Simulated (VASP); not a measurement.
A run of VASP 6.6.1:

Contents of POSCAR:

```
KMgH3
1.0
    4.0250000000     -0.2012500000      0.0000000000
   -0.2012500000      4.0250000000      0.0000000000
    0.0000000000      0.0000000000      4.0250000000
K Mg H
1 1 3
Direct
    0.0000000000      0.0000000000      0.0000000000
    0.5000000000      0.5000000000      0.5000000000
    0.0000000000      0.5000000000      0.5000000000
    0.5000000000      0.0000000000      0.5000000000
    0.5000000000      0.5000000000      0.0000000000
```

Contents of INCAR.step1:

```
SYSTEM = KMgH3
PREC = Accurate
ENCUT = 660
ISMEAR = 0
SIGMA = 0.05
LREAL = .FALSE.
LASPH = .TRUE.
NELM = 120
NBANDS = 15
GGA = PE
ALGO = Normal
EDIFF = 1E-5
LWAVE = .TRUE.
LCHARG = .FALSE.
GGA_COMPAT = .FALSE.
```

File INCAR.step2:

```
SYSTEM = KMgH3
PREC = Accurate
ENCUT = 660
EDIFF = 1E-6
ISMEAR = 0
SIGMA = 0.05
LREAL = .FALSE.
LASPH = .TRUE.
NELM = 120
ALGO = Normal
ISIF = 2
LWAVE = .FALSE.
LCHARG = .FALSE.
METAGGA = R2SCAN
LMIXTAU = .TRUE.
NBANDS = 15
ISTART = 1
GGA_COMPAT = .FALSE.
```

KPOINTS

```
regular mesh
0
G
  6 6 6
  0 0 0
```

Potentials or basis: VASP PAW PBE potentials, release 64 (K_sv, Mg, H).

Launch:

```console
$ cat potpaw_PBE.64/K_sv/POTCAR potpaw_PBE.64/Mg/POTCAR potpaw_PBE.64/H/POTCAR > POTCAR
$ cp INCAR.step1 INCAR
$ mpirun -np 1 vasp_std > vasp.out
$ cp INCAR.step2 INCAR
$ mpirun -np 1 vasp_std > vasp.out
```

Hardware: 1 thread of AMD EPYC 9R45 96-Core Processor (Zen 5), with other jobs on the host.

Task: Estimate the wall time of this run.

Result: Wall time 2.2 min on 1 thread of AMD EPYC 9R45 96-Core Processor (Zen 5), with other jobs on the host, peak memory 0.24 GiB. Counts: k points 52.
